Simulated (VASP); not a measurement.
# Cu (Fm-3m) in VASP: a series of runs, part 2 of 3

VASP 6.6.1.

**4. Relaxation of cell and atoms, PBE**

Contents of INCAR:

```
PREC     = Accurate       # precision mode
ENCUT    = 600            # plane-wave cutoff, eV
EDIFF    = 1E-7           # SCF threshold, eV
ISMEAR   = 0              # smearing method
SIGMA    = 0.1            # smearing width, eV
LREAL    = False          # projectors in reciprocal space
LASPH    = True           # aspherical terms in the spheres
NELM     = 120            # most SCF steps
ALGO     = Normal         # electronic algorithm
ISIF     = 3              # what is computed and relaxed
LWAVE    = False          # write WAVECAR
LCHARG   = False          # write CHGCAR
GGA      = PE             # functional
IBRION   = 2              # ionic algorithm
NSW      = 100            # ionic steps
EDIFFG   = -0.05          # ionic threshold
GGA_COMPAT= False        
NELMIN   = 4
```

Contents of KPOINTS:

```
Automatic mesh
0
Gamma
  10 10 10
```

Contents of POSCAR:

```
Cu
1.0
    0.0000000000      1.7850000000      1.7850000000
    1.7850000000      0.0000000000      1.7850000000
    1.7850000000      1.7850000000      0.0000000000
Cu
1
Direct
    0.0000000000      0.0000000000      0.0000000000
```

Potentials or basis: VASP PAW PBE potentials, release 64 (Cu).

The run is started by

```sh
> cat potpaw_PBE.64/Cu/POTCAR > POTCAR
> mpirun -np 1 vasp_std > vasp.out
```

OUTCAR:

```text
PREC = Accurate
   ENCUT = 600
   EDIFF = 1E-7
   ISMEAR = 0
   LREAL = False
   LASPH = True
   NELM = 120
   ISIF = 3
   GGA = PE
   IBRION = 2
   NSW = 100
   EDIFFG = -0.05
   NELMIN = 4

 ion  position               nearest neighbor table
   1  0.000  0.000  0.000-

  LATTYP: Found a face centered cubic cell.
 ALAT       =     3.5700000000

  Lattice vectors:

 A1 = (   0.0000000000,   1.7850000000,   1.7850000000)
 A2 = (   1.7850000000,   0.0000000000,   1.7850000000)
 A3 = (   1.7850000000,   1.7850000000,   0.0000000000)

Analysis of symmetry for initial positions (statically):
=====================================================================
 Subroutine PRICEL returns:
 Original cell was already a primitive cell.

 Routine SETGRP: Setting up the symmetry group for a
 face centered cubic supercell.

 Subroutine GETGRP returns: Found 48 space group operations
 (whereof 48 operations were pure point group operations)
 out of a pool of 48 trial point group operations.

The static configuration has the point symmetry O_h .

Analysis of symmetry for dynamics (positions and initial velocities):
=====================================================================
 Subroutine PRICEL returns:
 Original cell was already a primitive cell.

 Routine SETGRP: Setting up the symmetry group for a
 face centered cubic supercell.

 Subroutine GETGRP returns: Found 48 space group operations
 (whereof 48 operations were pure point group operations)
 out of a pool of 48 trial point group operations.

The dynamic configuration has the point symmetry O_h .

 Subroutine INISYM returns: Found 48 space group operations
 (whereof 48 operations are pure point group operations),
 and found     1 'primitive' translations

----------------------------------------------------------------------------------------

                                     Primitive cell

  volume of cell :      11.3748

  direct lattice vectors                    reciprocal lattice vectors
     0.000000000  1.785000000  1.785000000    -0.280112045  0.280112045  0.280112045
     1.785000000  0.000000000  1.785000000     0.280112045 -0.280112045  0.280112045
     1.785000000  1.785000000  0.000000000     0.280112045  0.280112045 -0.280112045

  length of vectors
     2.524371209  2.524371209  2.524371209     0.485168293  0.485168293  0.485168293

  position of ions in fractional coordinates (direct lattice)
     0.000000000  0.000000000  0.000000000

  ion indices of the primitive-cell ions
   primitive index   ion index
                 1           1

----------------------------------------------------------------------------------------

 KPOINTS: Automatic mesh

Automatic generation of k-mesh.
 Grid dimensions read from file:
 generate k-points for:   10   10   10

 Generating k-lattice:

  Cartesian coordinates                     Fractional coordinates (reciprocal lattice)
    -0.028011204  0.028011204  0.028011204     0.100000000  0.000000000  0.000000000
[... 44 lines left out ...]
   dimension x,y,z NGX =    20 NGY =   20 NGZ =   20
   dimension x,y,z NGXF=    40 NGYF=   40 NGZF=   40
   ions per type =               1
   NGX,Y,Z   is equivalent  to a cutoff of  13.17, 13.17, 13.17 a.u.
   NGXF,Y,Z  is equivalent  to a cutoff of  26.34, 26.34, 26.34 a.u.
 SYSTEM =  unknown system
   PREC   = accura    normal or accurate (medium, high low for compatibility)
   ISTART =      0    job   : 0-new  1-cont  2-samecut
   ICHARG =      2    charge: 1-file 2-atom 10-const
   ISPIN  =      1    spin polarized calculation?
   LNONCOLLINEAR =      F non collinear calculations
   LSORBIT =      F    spin-orbit coupling
   LASPH  =      T    aspherical Exc in radial PAW
   ENCUT  =  600.0 eV  44.10 Ry    6.64 a.u.   5.04  5.04  5.04*2*pi/ulx,y,z
   NELM   =    120;   NELMIN=  4; NELMDL= -5     # of ELM steps
   EDIFF  = 0.1E-06   stopping-criterion for ELM
   LREAL  =      F    real-space projection
   EDIFFG = -.5E-01   stopping-criterion for IOM
   NSW    =    100    number of steps for IOM
   IBRION =      2    ionic relax: 0-MD 1-quasi-New 2-CG
   NFREE  =      1    steps in history (QN), initial steepest desc. (CG)
   ISIF   =      3    stress and relaxation
   ISYM   =      2    0-nonsym 1-usesym 2-fastsym
   POTIM  = 0.5000    time-step for ionic-motion
   TEBEG  =    0.0;   TEEND  =   0.0 temperature during run
   PSTRESS=    0.0 pullay stress
   NELECT =      11.0000    total number of electrons
   NUPDOWN=      -1.0000    fix difference up-down
   EMIN   =  10.00;   EMAX   =-10.00  energy-range for DOS
   EFERMI =   0.00;   METHOD = LEGACY
   ISMEAR =     0;   SIGMA  =   0.10  broadening in eV -4-tet -1-fermi 0-gaus
   EFERMI_NEDOS =   21; number of points for ismear=-14 and -15
   IALGO  =     38    algorithm
   IMIX   =      4    mixing-type and parameters
     AMIX     =   0.40;   BMIX     =  1.00
     AMIX_MAG =   1.60;   BMIX_MAG =  1.00
  volume/ion in A,a.u.               =      11.37        76.76
  Fermi-wavevector in a.u.,A,eV,Ry     =   1.618915  3.059307 35.659337  2.620887
  Thomas-Fermi vector in A             =   2.713101
   LORBIT       =      0    0 simple, 1 ext, 2 COOP (PROOUT), +10 PAW based schemes
   GGA     = PE    functional components
   LHFCALC =     F    Hartree Fock is set to
   AEXX    =    0.0000 exact exchange contribution
   IVDW    =     0    specifies the selected vdW correction
   LEPSILON=     F    determine dielectric tensor
   LRPA    =     F    only Hartree local field effects (RPA)
 conjugate gradient relaxation of ions
 non-spin polarized calculation
 Gauss-broadening in eV      SIGMA  =   0.10
  energy-cutoff  :      600.00
  volume of cell :       11.37
 maximum number of plane-waves:       392
   NGX =  9   NGY =  9   NGZ =  9

--------------------------------------- Ionic step        1  -------------------------------------------

 number of electron      11.0000013 magnetization

 Free energy of the ion-electron system (eV)
  ---------------------------------------------------
  ext. energy  EPLUGINS =         0.00000000
  ---------------------------------------------------
  free energy    TOTEN  =        -3.69843015 eV

  energy without entropy =       -3.69509104  energy(sigma->0) =       -3.69676060

------------------------ aborting loop because EDIFF is reached ----------------------------------------

  FORCE on cell =-STRESS in cart. coord.  units (eV):
  Direction    XX          YY          ZZ          XY          YZ          ZX
  --------------------------------------------------------------------------------------
  -------------------------------------------------------------------------------------
  Total        0.6121882      0.6121882      0.6121882      0.0000000      0.0000000      0.0000000
  in kB       86.2285131     86.2285131     86.2285131      0.0000000      0.0000000      0.0000000
  external PRESSURE =      86.2285131 kB  Pullay stress =       0.0000000 kB
[... 57 lines left out ...]
--------------------------------------- Ionic step        3  -------------------------------------------

 number of electron      10.9999996 magnetization

 Free energy of the ion-electron system (eV)
  ---------------------------------------------------
  ext. energy  EPLUGINS =         0.00000000
  ---------------------------------------------------
  free energy    TOTEN  =        -3.71484407 eV

  energy without entropy =       -3.71219256  energy(sigma->0) =       -3.71351831

 E-fermi :   7.2629     XC(G=0): -12.6247

 val. band max:        7.1636283132   @ k =   0.5000   0.2000   0.1000
 cond. band min:       7.2669591897   @ k =   0.5000   0.1000   0.0000
 fundamental gap:      0.1033308765
 Fermi energy:         7.2629398906

 k-point     1 :       0.0000    0.0000    0.0000
  band No.  band energies     occupation
      1      -1.8490      2.00000
      2       4.3936      2.00000
      3       4.3936      2.00000
      4       4.3936      2.00000
      5       5.1936      2.00000
      6       5.1936      2.00000
      7      29.8220      0.00000
      8      32.3302      0.00000
      9      32.3302      0.00000
[... 265 lines left out ...]
 k-point    24 :       0.4000    0.3000    0.0000
  band No.  band energies     occupation
      1       2.4711      2.00000
      2       3.3569      2.00000
      3       4.9104      2.00000
      4       5.3284      2.00000
      5       5.7153      2.00000
      6       6.3262      2.00000
      7      19.3663      0.00000
      8      20.1634      0.00000
      9      22.1435      0.00000

 [... further k-points ...]

------------------------ aborting loop because EDIFF is reached ----------------------------------------

  FORCE on cell =-STRESS in cart. coord.  units (eV):
  Direction    XX          YY          ZZ          XY          YZ          ZX
  --------------------------------------------------------------------------------------
  -------------------------------------------------------------------------------------
  Total        0.0031318      0.0031318      0.0031318     -0.0000000     -0.0000000      0.0000000
  in kB        0.4174499      0.4174499      0.4174499     -0.0000000     -0.0000000      0.0000000
  external PRESSURE =       0.4174499 kB  Pullay stress =       0.0000000 kB
[... 16 lines left out ...]
  FREE ENERGIE OF THE ION-ELECTRON SYSTEM (eV)
  ---------------------------------------------------
  free  energy   TOTEN  =        -3.7148440687 eV

  energy  without entropy=       -3.7121925580  energy(sigma->0) =       -3.71351831

 reached required accuracy - stopping structural energy minimisation
```

Run time: 25 s. Hardware: 1 thread of Intel Xeon 8259CL, shared host; peak memory 0.13 GiB.

Results:

| Quantity | Value |
| --- | --- |
| Free energy | -3.7148 eV |
| Relaxed volume | 12.02 Å³/atom |
| Relaxed cell | a = 2.571 Å, b = 2.571 Å, c = 2.571 Å, α = 60.00°, β = 60.00°, γ = 60.00° |
| Space group after relaxing (to 0.1 Å) | Fm-3m (No. 225) |
| Energy gained by relaxing | 16.4 meV/atom |
| Ionic steps | 3 |
| Pressure after relaxing | 0.0 GPa |
| Band gap on the k mesh | zero (an odd number of electrons rules out a gap without spin polarisation) |

The path:
| step | energy change (eV) | largest force (eV/Å) | pressure (GPa) | volume (Å³) |
| --- | --- | --- | --- | --- |
| 1 | 0.0000 | 0.0000 | 8.62 | 11.37 |
| 2 | -0.0113 | 0.0000 | -4.00 | 12.41 |
| 3 | -0.0164 | 0.0000 | 0.04 | 12.02 |

Final structure:
```cif
data_structure
_symmetry_space_group_name_H-M 'P 1'
_symmetry_Int_Tables_number 1
_cell_length_a 2.5712
_cell_length_b 2.5712
_cell_length_c 2.5712
_cell_angle_alpha 60.000
_cell_angle_beta 60.000
_cell_angle_gamma 60.000
_cell_volume 12.02
loop_
_atom_site_label
_atom_site_type_symbol
_atom_site_fract_x
_atom_site_fract_y
_atom_site_fract_z
_atom_site_occupancy
Cu1 Cu 0.00000 0.00000 0.00000 1
```

**5. Single point, PBE**

This run uses another cell than the first one, of 11.95 Å³/atom.

Contents of INCAR:

```
SYSTEM = Cu
PREC = Accurate
ENCUT = 600
EDIFF = 1E-6
ISMEAR = 0
SIGMA = 0.1
LREAL = .FALSE.
LASPH = .TRUE.
NELM = 120
ALGO = Normal
ISIF = 2
LWAVE = .FALSE.
LCHARG = .TRUE.
GGA = PE
LELF = .TRUE.
LVHAR = .TRUE.
NBANDS = 12
GGA_COMPAT = .FALSE.
```

Contents of KPOINTS:

```
regular mesh
0
G
  20 20 20
  0 0 0
```

Contents of POSCAR:

```
Cu
1.0
    0.0000000000      1.8144667889      1.8144667889
    1.8144667889      0.0000000000      1.8144667889
    1.8144667889      1.8144667889      0.0000000000
Cu
1
Direct
    0.0000000000      0.0000000000      0.0000000000
```

The run is started by

```sh
> cat potpaw_PBE.64/Cu/POTCAR > POTCAR
> mpirun -np 1 vasp_std > vasp.out
```

Run time: 51 s. Hardware: 1 thread of Intel Xeon 8259CL, shared host; peak memory 0.17 GiB.

The run converged. Its results:

| Quantity | Value |
| --- | --- |
| Free energy | -3.7294 eV |
| Pressure | 0.7 GPa |
| Band gap on the k mesh | zero (an odd number of electrons rules out a gap without spin polarisation) |

Levels at points of the mesh, in eV from the Fermi level:
| k point | band 2 | band 3 | band 4 | band 5 | band 6 | band 7 | band 8 | band 9 | band 10 | band 11 |
| --- | --- | --- | --- | --- | --- | --- | --- | --- | --- | --- |
| (0.00, 0.00, 0.00) | -2.96 | -2.96 | -2.96 | -2.16 | -2.16 | 22.53 | 25.08 | 25.08 | 25.08 | 27.57 |
| (0.50, 0.00, 0.00) | -3.00 | -3.00 | -1.60 | -1.60 | -0.94 | 3.73 | 21.03 | 21.92 | 21.92 | 24.94 |
| (0.50, 0.50, 0.00) | -4.33 | -1.62 | -1.46 | -1.46 | 1.53 | 7.06 | 13.02 | 13.02 | 17.48 | 20.10 |

(Continued in part 3 of 3.)

The gap in the log of VASP goes by the Fermi energy; the results here count the filled bands.